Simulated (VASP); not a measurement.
# RaB (P-6m2) in VASP: notebook, part 2 of 2

VASP 6.6.1. Earlier steps stand in the parts before.

### 4 Single point, PBE (34.02 Å³/atom)

This run uses another cell than the first one, of 34.02 Å³/atom.

Contents of INCAR:

```
SYSTEM = RaB
PREC     = Accurate       ! precision mode
ENCUT    = 500            ! plane-wave cutoff, eV
EDIFF    = 1E-6           ! SCF threshold, eV
ISMEAR   = 0              ! smearing method
SIGMA    = 0.05           ! smearing width, eV
LREAL    = .False.        ! projectors in reciprocal space
LASPH    = .True.         ! aspherical terms in the spheres
NELM     = 120            ! most SCF steps
ALGO     = Normal         ! electronic algorithm
ISIF     = 2              ! what is computed and relaxed
LWAVE    = .False.        ! write WAVECAR
LCHARG   = .False.        ! write CHGCAR
GGA      = PE             ! functional
NBANDS   = 14             ! bands
GGA_COMPAT= .False.
```

Contents of KPOINTS:

```
regular mesh
0
Gamma
  6 6 4
  0 0 0
```

Contents of POSCAR:

```
RaB
1.0
    4.4276015454      0.0000000000      0.0000000000
   -2.2138007727      3.8344154161      0.0000000000
    0.0000000000      0.0000000000      4.0082128028
Ra B
1 1
Direct
    0.0000000000      0.0000000000      0.0000000000
    0.6666666667      0.3333333333      0.5000000000
```

Potentials or basis: VASP PAW PBE potentials, release 64 (Ra_sv, B).

Launch:

```
$ cat potpaw_PBE.64/Ra_sv/POTCAR potpaw_PBE.64/B/POTCAR > POTCAR
$ mpirun -np 1 vasp_std > vasp.out
```

OUTCAR:

```text
SYSTEM = RaB
   PREC = Accurate
   ENCUT = 500
   EDIFF = 1E-6
   ISMEAR = 0
   LREAL = .False.
   LASPH = .True.
   NELM = 120
   ISIF = 2
   GGA = PE

 ion  position               nearest neighbor table
   1  0.000  0.000  0.000-
   2  0.667  0.333  0.500-

  LATTYP: Found a hexagonal cell.
 ALAT       =     4.4276015454
 C/A-ratio  =     0.9052785716

  Lattice vectors:

 A1 = (   4.4276015454,   0.0000000000,   0.0000000000)
 A2 = (  -2.2138007727,   3.8344154161,   0.0000000000)
 A3 = (   0.0000000000,   0.0000000000,   4.0082128028)

Analysis of symmetry for initial positions (statically):
=====================================================================
 Subroutine PRICEL returns:
 Original cell was already a primitive cell.

 Routine SETGRP: Setting up the symmetry group for a
 hexagonal supercell.

 Subroutine GETGRP returns: Found 12 space group operations
 (whereof 12 operations were pure point group operations)
 out of a pool of 24 trial point group operations.

The static configuration has the point symmetry D_3h.

Analysis of symmetry for dynamics (positions and initial velocities):
=====================================================================
 Subroutine PRICEL returns:
 Original cell was already a primitive cell.

 Routine SETGRP: Setting up the symmetry group for a
 hexagonal supercell.

 Subroutine GETGRP returns: Found 12 space group operations
 (whereof 12 operations were pure point group operations)
 out of a pool of 24 trial point group operations.

The dynamic configuration has the point symmetry D_3h.

 Subroutine INISYM returns: Found 12 space group operations
 (whereof 12 operations are pure point group operations),
 and found     1 'primitive' translations

----------------------------------------------------------------------------------------

                                     Primitive cell

  volume of cell :      68.0485

  direct lattice vectors                    reciprocal lattice vectors
[... 113 lines left out ...]
   LRPA    =     F    only Hartree local field effects (RPA)
 non-spin polarized calculation
 Gauss-broadening in eV      SIGMA  =   0.05
  energy-cutoff  :      500.00
  volume of cell :       68.05
 maximum number of plane-waves:      1740
   NGX = 17   NGY = 17   NGZ = 15

 number of electron      13.0000002 magnetization

 Free energy of the ion-electron system (eV)
  ---------------------------------------------------
  ext. energy  EPLUGINS =         0.00000000
  ---------------------------------------------------
  free energy    TOTEN  =        -5.34917788 eV

  energy without entropy =       -5.34642983  energy(sigma->0) =       -5.34780385

 E-fermi :   2.8454     XC(G=0):  -8.5442

 val. band max:        2.7583947618   @ k =   0.3333   0.0000   0.5000
 cond. band min:       2.8515538224   @ k =   0.3333   0.0000   0.5000
 fundamental gap:      0.0931590606
 Fermi energy:         2.8454194932

 k-point     1 :       0.0000    0.0000    0.0000
  band No.  band energies     occupation
      1     -26.8396      2.00000
      2      -8.3670      2.00000
      3      -8.3670      2.00000
      4      -8.2359      2.00000
      5      -3.4207      2.00000
      6       3.1068      0.00000
      7       3.1068      0.00000
      8       4.0655      0.00000
      9       4.3760      0.00000
     10       5.5065      0.00000
     11       8.1317      0.00000
     12       8.1317      0.00000
     13       9.6167      0.00000
     14       9.6167      0.00000
[... 326 lines left out ...]
      1     -26.7533      2.00000
      2      -9.1375      2.00000
      3      -8.7454      2.00000
      4      -8.6741      2.00000
      5      -2.4480      2.00000
      6       1.3725      2.00000
      7       2.6020      2.00000
      8       4.0436      0.00000
      9       6.1133      0.00000
     10       7.8953      0.00000
     11       8.5496      0.00000
     12       8.7898      0.00000
     13      10.4525      0.00000
     14      10.7118      0.00000

------------------------ aborting loop because EDIFF is reached ----------------------------------------

  FORCE on cell =-STRESS in cart. coord.  units (eV):
  Direction    XX          YY          ZZ          XY          YZ          ZX
  --------------------------------------------------------------------------------------
  -------------------------------------------------------------------------------------
  Total       -0.7079833     -0.7079833     -0.9281447      0.0000000      0.0000000      0.0000000
  in kB      -16.6692155    -16.6692155    -21.8528371      0.0000000      0.0000000      0.0000000
  external PRESSURE =     -18.3970893 kB  Pullay stress =       0.0000000 kB

 VOLUME and BASIS-vectors are now :
 -----------------------------------------------------------------------------
  energy-cutoff  :      500.00
  volume of cell :       68.05
      direct lattice vectors                 reciprocal lattice vectors
     4.427601545  0.000000000  0.000000000     0.225855915  0.130397974  0.000000000
    -2.213800773  3.834415416  0.000000000     0.000000000  0.260795947  0.000000000
     0.000000000  0.000000000  4.008212803     0.000000000  0.000000000  0.249487752

 POSITION                                       TOTAL-FORCE (eV/Angst)
 -----------------------------------------------------------------------------------
      0.00000      0.00000      0.00000        -0.000000      0.000000      0.000000
      2.21380      1.27814      2.00411         0.000000      0.000000      0.000000
 -----------------------------------------------------------------------------------
    total drift:                               -0.000000      0.000000      0.000000

  FREE ENERGIE OF THE ION-ELECTRON SYSTEM (eV)
  ---------------------------------------------------
  free  energy   TOTEN  =        -5.3491778795 eV

  energy  without entropy=       -5.3464298278  energy(sigma->0) =       -5.34780385
```

OSZICAR:

```text
N       E                     dE             d eps       ncg     rms          rms(c)
DAV:   1     0.737722482766E+02    0.73772E+02   -0.48728E+03   588   0.735E+02
DAV:   2     0.832830610671E+00   -0.72939E+02   -0.70035E+02   718   0.150E+02
DAV:   3    -0.540946157084E+01   -0.62423E+01   -0.61460E+01   840   0.472E+01
DAV:   4    -0.558377469346E+01   -0.17431E+00   -0.17408E+00   902   0.985E+00
DAV:   5    -0.559401743762E+01   -0.10243E-01   -0.10242E-01   936   0.158E+00    0.779E+00
DAV:   6    -0.535586082923E+01    0.23816E+00   -0.28821E-01   750   0.250E+00    0.459E+00
DAV:   7    -0.534812116223E+01    0.77397E-02   -0.17084E-01   806   0.173E+00    0.305E+00
DAV:   8    -0.534894333290E+01   -0.82217E-03   -0.14236E-02   768   0.712E-01    0.718E-01
DAV:   9    -0.534908181872E+01   -0.13849E-03   -0.14331E-03   800   0.194E-01    0.207E-01
DAV:  10    -0.534916009355E+01   -0.78275E-04   -0.21096E-04   678   0.873E-02    0.470E-02
DAV:  11    -0.534918219645E+01   -0.22103E-04   -0.37149E-05   730   0.351E-02    0.108E-01
DAV:  12    -0.534917777910E+01    0.44174E-05   -0.74576E-06   750   0.156E-02    0.253E-02
DAV:  13    -0.534917787954E+01   -0.10044E-06   -0.24291E-06   762   0.668E-03
   1 F= -.53491779E+01 E0= -.53478039E+01  d E =-.274805E-02
```

stdout:

```text
POSCAR found type information on POSCAR RaB
 POSCAR found :  2 types and       2 ions
 scaLAPACK will be used
 LDA part: xc-table for (Slater+PW92), standard interpolation
 POSCAR, INCAR and KPOINTS ok, starting setup
 FFT: planning ... GRIDC
 FFT: planning ... GRID_SOFT
 FFT: planning ... GRID
 WAVECAR not read
 entering main loop
```

It took 30 s on 1 thread of Intel Xeon 8259CL, shared host; peak memory 0.19 GiB.

What came out:

```yaml
Free_energy: -5.3492 eV
Pressure: -1.8 GPa
Band_gap_on_the_k_mesh: zero (an odd number of electrons rules out a gap without spin polarisation)
```

Levels at points of the mesh, in eV from the Fermi level:
```
           k point  band 4  band 5  band 6  band 7  band 8  band 9
(0.00, 0.00, 0.00)  -11.08   -6.27    0.26    0.26    1.22    1.53
(0.50, 0.00, 0.00)  -10.98   -4.96   -1.40    0.64    0.97    1.43
(0.00, 0.00, 0.50)  -11.08   -4.43   -2.04    0.54    0.54    3.57
(0.50, 0.00, 0.50)  -11.23   -5.27   -0.75   -0.25   -0.20    3.11
```

Caveat: the k points lie up to 0.39 Å⁻¹ apart, too coarse for converged energies and pressures of a metal; spin-orbit coupling is left out, which moves the levels of the heavy elements; an odd number of electrons without spin polarisation forces a metal; a magnetic or distorted state may lie lower.

### 5 Single point, PBE (35.81 Å³/atom)

This run uses another cell than the first one, of 35.81 Å³/atom.

Contents of INCAR:

```
SYSTEM = RaB
PREC = Accurate
ENCUT = 500
EDIFF = 1E-6
ISMEAR = 0
SIGMA = 0.05
LREAL = .FALSE.
LASPH = .TRUE.
NELM = 120
ALGO = Normal
ISIF = 2
LWAVE = .FALSE.
LCHARG = .FALSE.
GGA = PE
NBANDS = 14
GGA_COMPAT = .FALSE.
```

Contents of KPOINTS:

```
Automatic mesh
0
G
  6 6 4
  0 0 0
```

Contents of POSCAR:

```
RaB
1.0
    4.5039545077      0.0000000000      0.0000000000
   -2.2519772538      3.9005390211      0.0000000000
    0.0000000000      0.0000000000      4.0773335034
Ra B
1 1
Direct
    0.0000000000      0.0000000000      0.0000000000
    0.6666666667      0.3333333333      0.5000000000
```

Launch:

```
$ cat potpaw_PBE.64/Ra_sv/POTCAR potpaw_PBE.64/B/POTCAR > POTCAR
$ mpirun -np 1 vasp_std > vasp.out
```

It took 37 s on 1 thread of Intel Xeon 8259CL, shared host; peak memory 0.2 GiB.

It converged, with:

```yaml
Free_energy: -5.2995 eV
Pressure: -2.6 GPa
Band_gap_on_the_k_mesh: zero (an odd number of electrons rules out a gap without spin polarisation)
```

Stress tensor (GPa, compression positive):
```
-2.49  0.00  0.00
 0.00 -2.49  0.00
 0.00  0.00 -2.76
```

Levels at points of the mesh, in eV from the Fermi level:
```tsv
k point	band 4	band 5	band 6	band 7	band 8	band 9
(0.00, 0.00, 0.00)	-11.19	-6.16	0.30	0.30	1.26	1.47
(0.50, 0.00, 0.00)	-11.10	-4.97	-1.38	0.66	0.93	1.45
(0.00, 0.00, 0.50)	-11.20	-4.51	-1.96	0.58	0.58	3.51
(0.50, 0.00, 0.50)	-11.33	-5.20	-0.71	-0.19	-0.17	2.96
```

Caveat: the k points lie up to 0.39 Å⁻¹ apart, too coarse for converged energies and pressures of a metal; spin-orbit coupling is left out, which moves the levels of the heavy elements; an odd number of electrons without spin polarisation forces a metal; a magnetic or distorted state may lie lower.

### 6 Summary

```tsv
cell	gap on the mesh (eV)	pressure (GPa)
a = 4.319, b = 4.319, c = 3.862 Å, angles 90.0, 90.0, 120.0°, 2 atoms	none	0.0
a = 4.370, b = 4.370, c = 3.908 Å, angles 90.0, 90.0, 120.0°, 2 atoms	none	-0.8
a = 4.428, b = 4.428, c = 4.008 Å, angles 90.0, 90.0, 120.0°, 2 atoms	none	-1.8
a = 4.504, b = 4.504, c = 4.077 Å, angles 90.0, 90.0, 120.0°, 2 atoms	none	-2.6
```

Alike in all rows: task single point; level PBE; potentials or basis VASP PAW PBE potentials, release 64 (Ra_sv, B); no spin polarisation; k mesh 6 × 6 × 4; cutoff (eV) 500; smearing gaussian 0.05 eV.

Caveats: all runs use coarse meshes; spin-orbit coupling is left out, which moves the levels of the heavy elements; an odd number of electrons without spin polarisation forces a metal; a magnetic or distorted state may lie lower.

Absolute energies hang on the potentials; compare differences alone.

The gap in the log of VASP goes by the Fermi energy; the results here count the filled bands.